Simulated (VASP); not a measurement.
# BeS (F-43m) in VASP: a series of runs

The runs below take BeS through elastic constants, with LDA.

All numbers are computed with VASP 6.6.1; they aren't measurements. Logs are shortened: lines on timing, memory, paths and dates and some standing lists are left out, and cuts for length are marked.

**1. The cell of the first run**

Symmetry: F-43m, No. 216, cubic system. The conventional cell has a = 4.781 Å, b = 4.781 Å, c = 4.781 Å, α = 90.00°, β = 90.00°, γ = 90.00°. Within 2.7 Å of Be (site symmetry -43m) lie 4 S at 2.07 Å. S (site symmetry -43m) has 4 Be at 2.07 Å within 2.7 Å.

**2. Elastic constants, LDA**

Contents of INCAR:

```
SYSTEM = BeS
PREC     = Accurate       ! precision mode
ENCUT    = 600            ! plane-wave cutoff, eV
EDIFF    = 1E-8           ! SCF threshold, eV
ISMEAR   = 0              ! smearing method
SIGMA    = 0.01           ! smearing width, eV
LREAL    = .False.        ! projectors in reciprocal space
LASPH    = .True.         ! aspherical terms in the spheres
NELM     = 100            ! most SCF steps
ALGO     = Normal         ! electronic algorithm
ISIF     = 3              ! what is computed and relaxed
LWAVE    = .False.        ! write WAVECAR
LCHARG   = .False.        ! write CHGCAR
IBRION   = 6              ! ionic algorithm
NFREE    = 2            
POTIM    = 0.015          ! step
NSW      = 1              ! ionic steps
```

Contents of KPOINTS:

```
regular mesh
0
Gamma
  10 10 10
  0 0 0
```

Contents of POSCAR:

```
BeS
1.0
    0.0000000000      2.3904308765      2.3904308765
    2.3904308765      0.0000000000      2.3904308765
    2.3904308765      2.3904308765      0.0000000000
Be S
1 1
Direct
    0.0000000000      0.0000000000      0.0000000000
    0.7500000000      0.7500000000      0.7500000000
```

Potentials or basis: VASP PAW LDA potentials, release 64 (Be, S).

Command:

```sh
$ cat potpaw_LDA.64/Be/POTCAR potpaw_LDA.64/S/POTCAR > POTCAR
$ mpirun -np 1 vasp_std > vasp.out
```

OUTCAR:

```text
SYSTEM = BeS
   PREC = Accurate
   ENCUT = 600
   EDIFF = 1E-8
   ISMEAR = 0
   LREAL = .False.
   LASPH = .True.
   NELM = 100
   ISIF = 3
   IBRION = 6
   NFREE = 2
   POTIM = 0.015
   NSW = 1

 ion  position               nearest neighbor table
   1  0.000  0.000  0.000-   2 2.07   2 2.07   2 2.07   2 2.07
   2  0.750  0.750  0.750-   1 2.07   1 2.07   1 2.07   1 2.07

  LATTYP: Found a face centered cubic cell.
 ALAT       =     4.7808617530

  Lattice vectors:

 A1 = (   0.0000000000,   2.3904308765,   2.3904308765)
 A2 = (   2.3904308765,   0.0000000000,   2.3904308765)
 A3 = (   2.3904308765,   2.3904308765,   0.0000000000)

Analysis of symmetry for initial positions (statically):
=====================================================================
 Subroutine PRICEL returns:
 Original cell was already a primitive cell.

 Routine SETGRP: Setting up the symmetry group for a
 face centered cubic supercell.

 Subroutine GETGRP returns: Found 24 space group operations
 (whereof 24 operations were pure point group operations)
 out of a pool of 48 trial point group operations.

The static configuration has the point symmetry T_d .

Analysis of symmetry for dynamics (positions and initial velocities):
=====================================================================
 Subroutine PRICEL returns:
 Original cell was already a primitive cell.

 Routine SETGRP: Setting up the symmetry group for a
 face centered cubic supercell.

 Subroutine GETGRP returns: Found 24 space group operations
 (whereof 24 operations were pure point group operations)
 out of a pool of 48 trial point group operations.

The dynamic configuration has the point symmetry T_d .

 Subroutine INISYM returns: Found 24 space group operations
 (whereof 24 operations are pure point group operations),
 and found     1 'primitive' translations

----------------------------------------------------------------------------------------

                                     Primitive cell

  volume of cell :      27.3186

  direct lattice vectors                    reciprocal lattice vectors
     0.000000000  2.390430876  2.390430876    -0.209167312  0.209167312  0.209167312
     2.390430876  0.000000000  2.390430876     0.209167312 -0.209167312  0.209167312
     2.390430876  2.390430876  0.000000000     0.209167312  0.209167312 -0.209167312

  length of vectors
     3.380579765  3.380579765  3.380579765     0.362288411  0.362288411  0.362288411

  position of ions in fractional coordinates (direct lattice)
     0.000000000  0.000000000  0.000000000
     0.750000000  0.750000000  0.750000000

  ion indices of the primitive-cell ions
   primitive index   ion index
                 1           1
                 2           2

----------------------------------------------------------------------------------------

 KPOINTS: regular mesh

Automatic generation of k-mesh.
 Grid dimensions read from file:
 generate k-points for:   10   10   10
[... 108 lines left out ...]
  ---------------------------------------------------
  ext. energy  EPLUGINS =         0.00000000
  ---------------------------------------------------
  free energy    TOTEN  =       -11.14189269 eV

  energy without entropy =      -11.14189269  energy(sigma->0) =      -11.14189269

------------------------ aborting loop because EDIFF is reached ----------------------------------------

  FORCE on cell =-STRESS in cart. coord.  units (eV):
  Direction    XX          YY          ZZ          XY          YZ          ZX
  --------------------------------------------------------------------------------------
  -------------------------------------------------------------------------------------
  Total        0.1819346      0.1819346      0.1819346      0.0000000     -0.0000000      0.0000000
  in kB       10.6700692     10.6700692     10.6700692      0.0000000     -0.0000000      0.0000000
  external PRESSURE =      10.6700692 kB  Pullay stress =       0.0000000 kB
[... 89 lines left out ...]
  FREE ENERGIE OF THE ION-ELECTRON SYSTEM (eV)
  ---------------------------------------------------
  free  energy   TOTEN  =       -11.1358089631 eV

  energy  without entropy=      -11.1358089631  energy(sigma->0) =      -11.13580896

[... ionic steps 4 to 14 ...]

--------------------------------------- Ionic step       15  -------------------------------------------

 number of electron       8.0000001 magnetization

------------------------ aborting loop because EDIFF is reached ----------------------------------------
[... 67 lines left out ...]
--------------------------------------- Ionic step       17  -------------------------------------------

 number of electron       8.0000000 magnetization

 Free energy of the ion-electron system (eV)
  ---------------------------------------------------
  ext. energy  EPLUGINS =         0.00000000
  ---------------------------------------------------
  free energy    TOTEN  =       -11.14084932 eV

  energy without entropy =      -11.14084932  energy(sigma->0) =      -11.14084932

 E-fermi :   4.5991     XC(G=0): -10.1616

 val. band max:        4.5382538449   @ k =   0.0000   0.0000   0.0000
 cond. band min:       7.2935235724   @ k =   0.5000   0.5000   0.0000
 fundamental gap:      2.7552697275
 Fermi energy:         4.5991373643

 k-point     1 :       0.0000    0.0000    0.0000
  band No.  band energies     occupation
      1      -9.4667      2.00000
      2       4.4303      2.00000
      3       4.4857      2.00000
      4       4.5383      2.00000
      5       9.9853      0.00000
      6      10.0065      0.00000
      7      10.0324      0.00000
      8      10.5307      0.00000
[... 243 lines left out ...]
 k-point    24 :       0.4000    0.3000    0.0000
  band No.  band energies     occupation
      1      -7.7458      2.00000
      2       0.1491      2.00000
      3       1.8452      2.00000
      4       2.1380      2.00000
      5       8.3225      0.00000
      6      10.1882      0.00000
      7      14.7484      0.00000
      8      14.8023      0.00000

 [... further k-points ...]

------------------------ aborting loop because EDIFF is reached ----------------------------------------

  FORCE on cell =-STRESS in cart. coord.  units (eV):
  Direction    XX          YY          ZZ          XY          YZ          ZX
  --------------------------------------------------------------------------------------
  -------------------------------------------------------------------------------------
  Total        0.1829768      0.1850105      0.1850105      0.0000000     -0.0822077      0.0000000
  in kB       10.7311961     10.8504656     10.8504656      0.0000000     -4.8213023      0.0000000
  external PRESSURE =      10.8107091 kB  Pullay stress =       0.0000000 kB
[... 17 lines left out ...]
  FREE ENERGIE OF THE ION-ELECTRON SYSTEM (eV)
  ---------------------------------------------------
  free  energy   TOTEN  =       -11.1408493157 eV

  energy  without entropy=      -11.1408493157  energy(sigma->0) =      -11.14084932

 INTERNAL STRAIN TENSORS FROM STRAINED CELLS
 ============================================

 INTERNAL STRAIN TENSOR FOR ION    1 for displacements in x,y,z  (eV/Angst):
          X           Y           Z          XY          YZ          ZX
  --------------------------------------------------------------------------------
  x     0.00000    -0.00000    -0.00000     0.00000    -5.47416     0.00000
  y    -0.00000    -0.00000    -0.00000     0.00000    -0.00000    -5.47400
  z    -0.00000     0.00000    -0.00000    -5.47319    -0.00000     0.00000

 INTERNAL STRAIN TENSORS FROM DISPLACED ATOMS
 ============================================

 INTERNAL STRAIN TENSOR FOR ION    1 for displacements in x,y,z  (eV/Angst):
          X           Y           Z          XY          YZ          ZX
  --------------------------------------------------------------------------------
  x     0.00000     0.00000     0.00000     0.00000    -5.46943     0.00000
  y     0.00000     0.00000     0.00000     0.00000     0.00000    -5.46943
  z     0.00000     0.00000     0.00000    -5.46943     0.00000     0.00000

 INTERNAL STRAIN TENSOR FOR ION    2 for displacements in x,y,z  (eV/Angst):
          X           Y           Z          XY          YZ          ZX
  --------------------------------------------------------------------------------
  x    -0.00000     0.00000     0.00000     0.00000     5.47670     0.00000
  y     0.00000     0.00000     0.00000     0.00000     0.00000     5.47670
  z     0.00000     0.00000     0.00000     5.47670     0.00000     0.00000

 Eigenvectors and eigenvalues of the dynamical matrix
 ----------------------------------------------------

   1 f  =   17.942317 THz   112.734903 2PiTHz  598.491275 cm-1    74.203428 meV
             X         Y         Z           dx          dy          dz
      0.000000  0.000000  0.000000     0.000000   -0.000000   -0.883479
      3.585646  3.585646  3.585646     0.000000   -0.000000    0.468471
[... 21 lines left out ...]
   6 f/i=    0.001261 THz     0.007925 2PiTHz    0.042074 cm-1     0.005217 meV
             X         Y         Z           dx          dy          dz
      0.000000  0.000000  0.000000    -0.466761    0.020184   -0.034516
      3.585646  3.585646  3.585646    -0.880255    0.038065   -0.065092

--------------------------------------------------------------------------------------------------------

 ELASTIC MODULI CONTR FROM IONIC RELAXATION (kBar)
 Direction    XX          YY          ZZ          XY          YZ          ZX
 --------------------------------------------------------------------------------
 XX          -0.0000     -0.0000      0.0000     -0.0000      0.0000     -0.0000
 YY          -0.0000     -0.0000     -0.0000     -0.0000     -0.0000     -0.0000
 ZZ           0.0000     -0.0000     -0.0000      0.0000     -0.0000     -0.0000
 XY          -0.0000     -0.0000      0.0000   -189.5494     -0.0000      0.0000
 YZ           0.0000     -0.0000     -0.0000     -0.0000   -189.5494     -0.0000
 ZX          -0.0000     -0.0000     -0.0000      0.0000     -0.0000   -189.5494
 --------------------------------------------------------------------------------

 TOTAL ELASTIC MODULI (kBar)
 Direction    XX          YY          ZZ          XY          YZ          ZX
 --------------------------------------------------------------------------------
 XX        1717.3471    716.2864    716.2864     -0.0000      0.0000     -0.0000
 YY         716.2864   1717.3471    716.2864     -0.0000     -0.0000     -0.0000
 ZZ         716.2864    716.2864   1717.3471      0.0000     -0.0000     -0.0000
 XY          -0.0000     -0.0000      0.0000    883.1111     -0.0000      0.0000
 YZ           0.0000     -0.0000     -0.0000     -0.0000    883.1111     -0.0000
 ZX          -0.0000     -0.0000     -0.0000      0.0000     -0.0000    883.1111
 --------------------------------------------------------------------------------
```

It took 6 min on 1 thread of AMD EPYC 9R45 (Zen 5), shared host; peak memory 0.26 GiB.

What came out:

```yaml
Elastic_constants_C11_C12_C44: 173, 73, 88 GPa
Voigt_bulk_modulus: 106 GPa
Highest_phonon_frequency_at_Γ_LO-TO_splitting_left_out: 598 cm⁻¹
```

Phonon frequencies in cm⁻¹ (negative: imaginary):
```tsv
q point	frequencies
(0.000, 0.000, 0.000)	0 0 0 598 598 598
```

Elastic tensor in Voigt notation (GPa, in the Cartesian axes of the cell as first typed):
```
173  73  73   0   0   0
 73 173  73   0   0   0
 73  73 173   0   0   0
  0   0   0  88   0   0
  0   0   0   0  88   0
  0   0   0   0   0  88
```

Clamped-ion elastic tensor (GPa):
```
173  73  73   0   0   0
 73 173  73   0   0   0
 73  73 173   0   0   0
  0   0   0 107   0   0
  0   0   0   0 107   0
  0   0   0   0   0 107
```

Note on the elastic constants: the cell is under a pressure of 1.1 GPa, the mean of the first three numbers on the first "in kB" line of OUTCAR. By convention, VASP's IBRION = 6 tables give the curvature of the energy in logarithmic strain, while the moduli and stability follow from the slopes of stress against strain. In a stressed cell the two differ by the pressure in the nine constants of the upper-left block (C11, C12, …, C33). So 1.1 GPa was added to those nine, and the others, such as C44, are unchanged. That makes C11 173 GPa in place of 172, and the Voigt bulk modulus 106 GPa in place of 105. The table in the OUTCAR excerpt is as VASP printed it.

Caveat: the cell is under stress, which shifts elastic constants.

**3. Elastic constants, LDA**

This run uses another cell than the first one, of 13.79 Å³/atom, 1.010 times its volume.

Contents of INCAR:

```
SYSTEM = BeS
PREC = Accurate
ENCUT = 600
EDIFF = 1E-8
ISMEAR = 0
SIGMA = 0.01
LREAL = .False.
LASPH = .True.
NELM = 80
ALGO = Normal
ISIF = 3
LWAVE = .False.
LCHARG = .False.
IBRION = 6
NFREE = 2
POTIM = 0.015
NSW = 1
```

Contents of KPOINTS:

```
Automatic mesh
0
Gamma
  10 10 10
  0 0 0
```

Contents of POSCAR:

```
BeS
1.0
    0.0000000000      2.3981669820      2.3981669820
    2.3981669820      0.0000000000      2.3981669820
    2.3981669820      2.3981669820      0.0000000000
Be S
1 1
Direct
    0.0000000000      0.0000000000      0.0000000000
    0.7500000000      0.7500000000      0.7500000000
```

Potentials or basis: VASP PAW LDA potentials, release 64 (Be, S).

Command:

```sh
$ cat potpaw_LDA.64/Be/POTCAR potpaw_LDA.64/S/POTCAR > POTCAR
$ mpirun -np 1 vasp_std > vasp.out
```

Run time: 6.6 min. Hardware: 1 thread of AMD EPYC 9R45 (Zen 5), shared host; peak memory 0.26 GiB.

Results (log left out):

- Elastic constants C11, C12, C44: 169, 69, 87 GPa
- Voigt bulk modulus: 102 GPa
- Highest phonon frequency at Γ, LO-TO splitting left out: 590 cm⁻¹

Phonon frequencies in cm⁻¹ (negative: imaginary):
```tsv
q point	frequencies
(0.000, 0.000, 0.000)	0 0 0 590 590 590
```

Elastic tensor in Voigt notation (GPa, in the Cartesian axes of the cell as first typed):
```
169  69  69   0   0   0
 69 169  69   0   0   0
 69  69 169   0   0   0
  0   0   0  87   0   0
  0   0   0   0  87   0
  0   0   0   0   0  87
```

Clamped-ion elastic tensor (GPa):
```
169  69  69   0   0   0
 69 169  69   0   0   0
 69  69 169   0   0   0
  0   0   0 104   0   0
  0   0   0   0 104   0
  0   0   0   0   0 104
```
